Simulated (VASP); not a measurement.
The system is MnSe.

```
CELL_PARAMETERS angstrom
0.00000 2.72000 2.72000
2.72000 0.00000 2.72000
2.72000 2.72000 0.00000
ATOMIC_POSITIONS crystal
Mn 0.00000 0.00000 0.00000
Se 0.50000 0.50000 0.50000
```

Base run:

* Program: VASP 6.6.1
* Functional: LDA
* Potentials or basis: VASP PAW LDA potentials, release 64 (Mn_pv, Se)
* Cutoff: 520 eV
* k mesh: 11 × 11 × 11
* Occupations: fermi-dirac, width 0.1 eV
* Spin: collinear spin, ferromagnetic start
* Starting moments: [4.0, 0.0] μB

Its results: pressure -9.7 GPa; net moment 4.47 μB per cell; site moments Mn +4.05; Se +0.08 μB.

Question: The run is repeated on the same cell with these changes: further incar settings from ALGO = Normal; EDIFF = 1e-06; NBANDS = 20 to ALGO = Normal; EDIFF = 1e-07; NBANDS = 20; hubbard terms from none to Mn d U = 6.0 eV. What comes out?

Answer: Pressure -0.6 GPa; net moment 5.00 μB per cell; site moments Mn +4.62; Se +0.07 μB.

Caveats: a cell with one magnetic atom can't hold antiferromagnetic order, which such compounds often take; the cell stands under tension (at least some runs).

Wall times with 2 atoms in the input: LDA+U single point, 50 s; LDA single point, 51 s. They ran on one MPI rank of Intel Xeon Platinum 8559C (Emerald Rapids). Launch command: `mpirun -np 1 vasp_std > vasp.out`. The times give a sense of scale, and aren't a controlled comparison. The hosts were shared with other jobs.
